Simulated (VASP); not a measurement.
# Ti3C2 (P-6m2) in VASP: single point with PBE

Aim: the single point of Ti3C2 with PBE.

All numbers are computed with VASP 6.6.1; they aren't measurements. Logs are shortened: lines on timing, memory, paths and dates and some standing lists are left out, and cuts for length are marked.

## (1) The cell of the first run

The structure is hexagonal, space group P-6m2 (No. 187). The conventional cell has a = 3.928 Å, b = 3.928 Å, c = 4.823 Å, α = 90.00°, β = 90.00°, γ = 120.00°. Within 3.1 Å of Ti (site symmetry 3m) lie 5 Ti at 2.37 to 2.58 Å and 6 C at 2.56 to 2.58 Å. Ti (site symmetry -6m2) has 5 C at 2.27 to 2.41 Å and 6 Ti at 2.58 Å within 3.0 Å. Within 3.4 Å of C (site symmetry -6m2) lie 8 Ti at 2.41 to 2.56 Å and 6 C at 3.31 Å. Within 3.0 Å of C (site symmetry -6m2) lie 9 Ti at 2.27 to 2.58 Å.

The cell was built from a structure type or drawn by symmetry, and may not be a known phase.

## (2) Single point, PBE

The input, INCAR:

```
SYSTEM = Ti3C2
PREC = Accurate
ENCUT = 520
EDIFF = 1E-6
ISMEAR = 0
SIGMA = 0.1
LREAL = .FALSE.
LASPH = .TRUE.
NELM = 80
ALGO = Normal
ISIF = 2
LWAVE = .FALSE.
LCHARG = .FALSE.
GGA = PE
NBANDS = 30
```

The input, KPOINTS:

```
regular mesh
0
G
  6 6 4
  0 0 0
```

The input, POSCAR:

```
Ti3C2
1.0
    3.9277044200      0.0000000000      0.0000000000
   -1.9638522100      3.4014918000      0.0000000000
    0.0000000000      0.0000000000      4.8230787000
Ti C
3 2
Direct
    0.0000000000      0.0000000000      0.7454000100
    0.0000000000      0.0000000000      0.2545999900
    0.6666666700      0.3333333300      0.0000000000
    0.6666666700      0.3333333300      0.5000000000
    0.3333333300      0.6666666700      0.0000000000
```

Potentials or basis: VASP PAW PBE potentials, release 64 (Ti_sv, C).

Command:

```sh
$ cat potpaw_PBE.64/Ti_sv/POTCAR potpaw_PBE.64/C/POTCAR > POTCAR
$ mpirun -np 1 vasp_std > vasp.out
```

OUTCAR:

```text
SYSTEM = Ti3C2
   PREC = Accurate
   ENCUT = 520
   EDIFF = 1E-6
   ISMEAR = 0
   LREAL = .FALSE.
   LASPH = .TRUE.
   NELM = 80
   ISIF = 2
   GGA = PE

 ion  position               nearest neighbor table
   1  0.000  0.000  0.745-   2 2.37   2 2.46   3 2.58   3 2.58   3 2.58
   2  0.000  0.000  0.255-   1 2.37   1 2.46   3 2.58   3 2.58   3 2.58
   3  0.667  0.333  0.000-   5 2.27   5 2.27   5 2.27   4 2.41   4 2.41   1 2.58   2 2.58   1 2.58
                             2 2.58   1 2.58   2 2.58
   4  0.667  0.333  0.500-   3 2.41   3 2.41
   5  0.333  0.667  0.000-   3 2.27   3 2.27   3 2.27

  LATTYP: Found a hexagonal cell.
 ALAT       =     3.9277044200
 C/A-ratio  =     1.2279637631

  Lattice vectors:

 A1 = (   3.9277044200,   0.0000000000,   0.0000000000)
 A2 = (  -1.9638522100,   3.4014918000,   0.0000000000)
 A3 = (   0.0000000000,   0.0000000000,   4.8230787000)

Analysis of symmetry for initial positions (statically):
=====================================================================
 Subroutine PRICEL returns:
 Original cell was already a primitive cell.

 Routine SETGRP: Setting up the symmetry group for a
 hexagonal supercell.

 Subroutine GETGRP returns: Found 12 space group operations
 (whereof 12 operations were pure point group operations)
 out of a pool of 24 trial point group operations.

The static configuration has the point symmetry D_3h.

Analysis of symmetry for dynamics (positions and initial velocities):
=====================================================================
 Subroutine PRICEL returns:
 Original cell was already a primitive cell.

 Routine SETGRP: Setting up the symmetry group for a
 hexagonal supercell.

 Subroutine GETGRP returns: Found 12 space group operations
 (whereof 12 operations were pure point group operations)
 out of a pool of 24 trial point group operations.

The dynamic configuration has the point symmetry D_3h.

 Subroutine INISYM returns: Found 12 space group operations
 (whereof 12 operations are pure point group operations),
 and found     1 'primitive' translations

----------------------------------------------------------------------------------------

                                     Primitive cell

  volume of cell :      64.4366

  direct lattice vectors                    reciprocal lattice vectors
     3.927704420  0.000000000  0.000000000     0.254601643  0.146994328  0.000000000
    -1.963852210  3.401491800  0.000000000     0.000000000  0.293988655  0.000000000
[... 90 lines left out ...]
   NSW    =      0    number of steps for IOM
   IBRION =     -1    ionic relax: 0-MD 1-quasi-New 2-CG
   NFREE  =      0    steps in history (QN), initial steepest desc. (CG)
   ISIF   =      2    stress and relaxation
   ISYM   =      2    0-nonsym 1-usesym 2-fastsym
   POTIM  = 0.5000    time-step for ionic-motion
   TEBEG  =    0.0;   TEEND  =   0.0 temperature during run
   PSTRESS=    0.0 pullay stress
   NELECT =      44.0000    total number of electrons
   NUPDOWN=      -1.0000    fix difference up-down
   EMIN   =  10.00;   EMAX   =-10.00  energy-range for DOS
   EFERMI =   0.00;   METHOD = LEGACY
   ISMEAR =     0;   SIGMA  =   0.10  broadening in eV -4-tet -1-fermi 0-gaus
   EFERMI_NEDOS =   21; number of points for ismear=-14 and -15
   IALGO  =     38    algorithm
   IMIX   =      4    mixing-type and parameters
     AMIX     =   0.40;   BMIX     =  1.00
     AMIX_MAG =   1.60;   BMIX_MAG =  1.00
  volume/ion in A,a.u.               =      12.89        86.97
  Fermi-wavevector in a.u.,A,eV,Ry     =   1.441611  2.724250 28.276217  2.078243
  Thomas-Fermi vector in A             =   2.560224
   LORBIT       =      0    0 simple, 1 ext, 2 COOP (PROOUT), +10 PAW based schemes
   GGA     = PE    functional components
   LHFCALC =     F    Hartree Fock is set to
   AEXX    =    0.0000 exact exchange contribution
   IVDW    =     0    specifies the selected vdW correction
   LEPSILON=     F    determine dielectric tensor
   LRPA    =     F    only Hartree local field effects (RPA)
 non-spin polarized calculation
 Gauss-broadening in eV      SIGMA  =   0.10
  energy-cutoff  :      520.00
  volume of cell :       64.44
 maximum number of plane-waves:      1758
 NGX is ok and might be reduce to    30
   NGX = 15   NGY = 15   NGZ = 17

 number of electron      44.0000012 magnetization

 Free energy of the ion-electron system (eV)
  ---------------------------------------------------
  ext. energy  EPLUGINS =         0.00000000
  ---------------------------------------------------
  free energy    TOTEN  =       -38.94891975 eV

  energy without entropy =      -38.93103663  energy(sigma->0) =      -38.93997819

 E-fermi :   7.8129     XC(G=0): -11.6722

 val. band max:        7.7749017954   @ k =   0.5000  -0.0000   0.0000
 cond. band min:       7.8420996957   @ k =   0.3333   0.0000   0.0000
 fundamental gap:      0.0671979002
 Fermi energy:         7.8129101120

 k-point     1 :       0.0000    0.0000    0.0000
  band No.  band energies     occupation
      1     -48.9958      2.00000
      2     -48.6231      2.00000
      3     -48.5333      2.00000
      4     -25.9466      2.00000
      5     -25.3945      2.00000
      6     -25.3945      2.00000
[... 682 lines left out ...]
     29      10.3411      0.00000
     30      10.8471      0.00000

------------------------ aborting loop because EDIFF is reached ----------------------------------------

  FORCE on cell =-STRESS in cart. coord.  units (eV):
  Direction    XX          YY          ZZ          XY          YZ          ZX
  --------------------------------------------------------------------------------------
  -------------------------------------------------------------------------------------
  Total       -5.4444236     -5.4444236      2.3124212      0.0000000     -0.0000000      0.0000000
  in kB     -135.3723343   -135.3723338     57.4969680      0.0000000     -0.0000000      0.0000000
  external PRESSURE =     -71.0825667 kB  Pullay stress =       0.0000000 kB

 VOLUME and BASIS-vectors are now :
 -----------------------------------------------------------------------------
  energy-cutoff  :      520.00
  volume of cell :       64.44
      direct lattice vectors                 reciprocal lattice vectors
     3.927704420  0.000000000  0.000000000     0.254601643  0.146994328  0.000000000
    -1.963852210  3.401491800  0.000000000     0.000000000  0.293988655  0.000000000
     0.000000000  0.000000000  4.823078700     0.000000000  0.000000000  0.207336447

 POSITION                                       TOTAL-FORCE (eV/Angst)
 -----------------------------------------------------------------------------------
      0.00000      0.00000      3.59512        -0.000000     -0.000000     -0.994538
      0.00000      0.00000      1.22796        -0.000000     -0.000000      0.994538
      1.96385      1.13383      0.00000         0.000000      0.000000      0.000000
      1.96385      1.13383      2.41154        -0.000000      0.000000      0.000000
     -0.00000      2.26766      0.00000         0.000000      0.000000      0.000000
 -----------------------------------------------------------------------------------
    total drift:                               -0.000039      0.000023     -0.000000

  FREE ENERGIE OF THE ION-ELECTRON SYSTEM (eV)
  ---------------------------------------------------
  free  energy   TOTEN  =       -38.9489197546 eV

  energy  without entropy=      -38.9310366268  energy(sigma->0) =      -38.93997819
```

Wall time 89 s (1 thread of Intel Xeon 8259CL, shared host); peak memory 0.19 GiB.

What came out:

| Item | Value |
| --- | --- |
| Free energy | -38.9489 eV |
| Pressure | -7.1 GPa |
| Largest force | 0.995 eV/Å |
| Band gap on the k mesh | zero (bands 22 and 23 overlap by 0.66 eV) |

Forces in eV/Å, atoms in the order of the input:
```
Ti   0.000  0.000 -0.995
Ti   0.000  0.000  0.995
Ti   0.000  0.000  0.000
C    0.000  0.000  0.000
C    0.000  0.000  0.000
```

Levels at points of the mesh, in eV from the Fermi level:
```
           k point  band 20  band 21  band 22  band 23  band 24  band 25
(0.00, 0.00, 0.00)    -1.10    -0.57    -0.57    -0.14    -0.14     1.20
(0.50, 0.00, 0.00)    -1.55    -1.52    -0.26    -0.04     0.30     1.43
(0.00, 0.00, 0.50)    -1.42     0.30     0.30     0.34     0.34     1.24
(0.50, 0.00, 0.50)    -0.57    -0.29    -0.17     0.27     0.75     1.12
```

Caveat: the cell stands under tension.
